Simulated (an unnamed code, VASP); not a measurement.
## Hf2S in VASP and in the unnamed code

File INCAR:

```
SYSTEM = Hf2S
PREC = Accurate ; ENCUT = 520
EDIFF = 1E-6 ; ISMEAR = 0
SIGMA = 0.1 ; LREAL = .FALSE.
LASPH = .TRUE. ; NELM = 100
ALGO = Normal ; ISIF = 2
LWAVE = .FALSE. ; LCHARG = .TRUE.
GGA = CA ; LELF = .TRUE.
LVHAR = .TRUE. ; NBANDS = 35
```

Contents of KPOINTS:

```
regular mesh
0
G
  12 12 4
  0 0 0
```

File POSCAR:

```
Hf2S
1.0
    3.3881782364      0.0000000000      0.0000000000
   -1.6940891182      2.9342484253      0.0000000000
    0.0000000000      0.0000000000     11.8050411630
Hf S
4 2
Direct
    0.6666666667      0.3333333333      0.8993957667
    0.3333333333      0.6666666667      0.3993957667
    0.6666666667      0.3333333333      0.6006042333
    0.3333333333      0.6666666667      0.1006042333
    0.0000000000      0.0000000000      0.7500000000
    0.0000000000      0.0000000000      0.2500000000
```

Input for the unnamed code:

```yaml
crystal:
  lattice:
    - [3.3881782364, 0.0, 0.0]
    - [-1.6940891182, 2.9342484253, 0.0]
    - [0.0, 0.0, 11.805041163]
  atoms:
    - { symbol: Hf, position: [0.6666666667, 0.3333333333, 0.8993957667] }
    - { symbol: Hf, position: [0.3333333333, 0.6666666667, 0.3993957667] }
    - { symbol: Hf, position: [0.6666666667, 0.3333333333, 0.6006042333] }
    - { symbol: Hf, position: [0.3333333333, 0.6666666667, 0.1006042333] }
    - { symbol: S, position: [0.0, 0.0, 0.75] }
    - { symbol: S, position: [0.0, 0.0, 0.25] }
basis:
  ecutwfc: 420
kpoints:
  mp_grid: { grid: [12, 12, 4] }
  band_path:
    path:
      - [[0.0, 0.0, 0.0], [0.5, 0.0, 0.0], [0.33333333, 0.33333333, 0.0], [0.0, 0.0, 0.0], [0.0, 0.0, 0.5], [0.5, 0.0, 0.5], [0.33333333, 0.33333333, 0.5], [0.0, 0.0, 0.5]]
      - [[0.5, 0.0, 0.5], [0.5, 0.0, 0.0]]
      - [[0.33333333, 0.33333333, 0.5], [0.33333333, 0.33333333, 0.0]]
    npoints: 14
hamiltonian:
  xc: lda
scf:
  occupations: { method: gaussian, width: 0.1 }
  n_extra_bands: 15
output:
  forces: true
  stress: true
  eigenvalues: true
  populations: true
  dos: { projected: true, de: 0.02, nscf_kmesh: { grid: [18, 18, 6] } }
  bader: true
  write_density: true
  write_potential: true
  elf: true
  volumetric_format: npy
```

Alike in both runs: task single point; functional LDA; k mesh 12 × 12 × 4; occupations gaussian, width 0.1 eV; no spin polarisation.

|  | VASP | unnamed code |
| --- | --- | --- |
| version | VASP 6.6.1 | unnamed code |
| potentials or method | VASP PAW LDA potentials, release 64 (Hf_pv, S), cutoff 520 eV | scalar-relativistic, plane waves, PAW |
| valence electrons in the cell | 52 | 116 |

|  | VASP | unnamed code | unnamed code less VASP |
| --- | --- | --- | --- |
| gap on the k mesh at the Fermi level (eV) | none | none | - |
| pressure (GPa) | -8.4 | -8.3 | +0.08 |
| traceless stress, the component that is largest in VASP (GPa) | -0.94 | -0.97 | -0.025 |
| rms of the force components (eV/Å) | 0.062 | 0.046 | -0.0163 |

LDA's correlation is that of Perdew and Zunger in VASP and of Perdew and Wang (1992) in the unnamed code. Atom by atom the forces differ by 0.016 eV/Å (rms over components). A gap of «none» marks a metal or a gap that the smearing closes. VASP's potentials hold 52 valence electrons a cell and the unnamed code's 116, so a difference there can come from the potentials and not from the codes.

Spin-orbit coupling is off throughout.

How long it took:

- unnamed code: 178 s of wall time on 1 thread of an Intel Xeon Platinum 8175M (Skylake/Cascade Lake), started by `dft run input.yaml --threads 1 --pin off --max-ram 2560MiB --backend cpu --events-out ev --progress --plain --runs-dir out`.

Each time is that of a single run on a host shared with other jobs, which can slow it. A time includes anything else that the run computed. The unnamed code was a development build.
